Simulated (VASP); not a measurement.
Ni: electric field gradients with LDA

Crystal: Ni.

```
Ni
1.0
     0.00000    1.71232    1.71232
     1.71232    0.00000    1.71232
     1.71232    1.71232    0.00000
Ni
1
Direct
  0.00000 0.00000 0.00000
```

| Quantity | Value |
| --- | --- |
| Program | VASP 6.6.1 |
| Task | electric field gradients |
| Functional | LDA |
| Potentials or basis | VASP PAW LDA potentials, release 64 (Ni) |
| Cutoff | 520 eV |
| k mesh | 22 × 22 × 22 |
| Occupations | gaussian, width 0.05 eV |
| Spin | collinear spin, ferromagnetic start |
| Starting moments | [0.72] μB |
| Dipole correction | no |
| Further INCAR settings | ALGO = Normal; EDIFF = 1e-08; NBANDS = 15 |

The pressure is -0.5 GPa. The net moment is 0.57 μB per cell, the site moments are Ni +0.57 μB and the largest electric field gradient by atom is under 0.05 V/Å² on every atom. The valence electrons inside the program's atomic spheres are Ni 9.47.

Levels at points of the mesh, in eV from the Fermi level:
Spin up:
```tsv
k point	band 2	band 3	band 4	band 5	band 6	band 7	band 8	band 9
(0.00, 0.00, 0.00)	-2.56	-2.56	-2.56	-1.26	-1.26	24.44	28.84	28.84
(0.50, 0.00, 0.00)	-2.57	-2.57	-0.48	-0.48	-0.41	6.31	22.92	25.98
(0.50, 0.50, 0.00)	-4.57	-0.45	-0.31	-0.31	2.50	10.02	15.53	15.53
```
Spin down:
```tsv
k point	band 3	band 4	band 5	band 6	band 7	band 8
(0.00, 0.00, 0.00)	-1.97	-1.97	-0.73	-0.73	24.43	28.88
(0.50, 0.00, 0.00)	-2.04	-0.38	0.14	0.14	6.69	22.90
(0.50, 0.50, 0.00)	0.11	0.37	0.37	2.55	10.29	15.60
```

Wall time 47 s on 1 thread of Intel(R) Xeon(R) 6975P-C (Granite Rapids), on a shared host, peak memory 0.17 GiB.
